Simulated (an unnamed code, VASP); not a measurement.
Al in VASP and in the unnamed code

```
Al
1.0
     8.10000    0.00000    0.00000
     0.00000    8.10000    0.00000
     0.00000    0.00000    8.10000
Al
33
Cartesian
  4.0270 -0.0202 0.0208
  6.0755 2.0243 -0.0374
  6.0722 0.1190 2.0239
  0.0230 -0.0227 0.0234
  2.0236 2.0285 -0.1182
  4.0304 4.0700 0.0175
  6.0723 6.0768 -0.1182
  2.0264 0.4761 2.0279
  4.1690 2.0285 2.0239
  6.0723 3.9309 2.0239
  4.0305 -0.0167 4.0309
  6.0755 2.0243 4.0881
  6.0755 0.0381 6.0764
  0.0197 4.0726 0.0201
  2.0265 6.0730 -0.4759
  -0.1191 2.0285 2.0239
  2.0265 3.5951 2.0280
  4.5074 6.0729 2.0280
  0.0195 -0.0192 4.0283
  2.0236 2.0285 4.1698
  4.0339 4.0665 4.0343
  6.0723 6.0768 4.1698
  2.0236 0.1191 6.0721
  4.0875 2.0242 6.0765
  6.0755 4.0126 6.0765
  -0.4737 6.0731 2.0279
  0.0163 4.0691 4.0317
  2.0265 6.0729 4.5056
  -0.0381 2.0243 6.0764
  2.0236 3.9308 6.0722
  4.1692 6.0767 6.0722
  -0.1192 6.0768 6.0721
  2.0141 6.0892 2.0112
```

Alike in both runs: functional LDA; k mesh 3 × 3 × 3; occupations gaussian, width 0.1 eV; no spin polarisation.

The unnamed code relaxed the structure, and its values are those at the end. VASP's run is a single point on that final structure, the one shown.

|  | VASP | unnamed code |
| --- | --- | --- |
| version | VASP 6.6.1 | unnamed code |
| potentials or method | VASP PAW LDA potentials, release 64 (Al), cutoff 520 eV | scalar-relativistic, plane waves, PAW |
| valence electrons in the cell | 99 | 99 |

```tsv
	VASP	unnamed code	unnamed code less VASP
rms of the force components (eV/Å)	0.006	0.006	-0.0001
```

LDA's correlation is that of Perdew and Zunger in VASP and of Perdew and Wang (1992) in the unnamed code.

Run times:

|  | VASP | unnamed code |
| --- | --- | --- |
| wall time | not given | 61 s |
| run on | 1 core | 4 threads |
| processor | AMD EPYC 9R45 (Zen 5) | Arm Neoverse V2 |
| launch command | `mpirun -np 1 vasp_std > vasp.out` | `dft run input.yaml --threads 4 --pin off --max-ram 10240MiB --backend cpu --events-out ev --progress --plain --runs-dir out` |

Each run was timed once on a host shared with other jobs, which can slow it. The unnamed code's time covers its whole relaxation, of 5 steps. The unnamed code was a development build. These times show the scale of the cost.
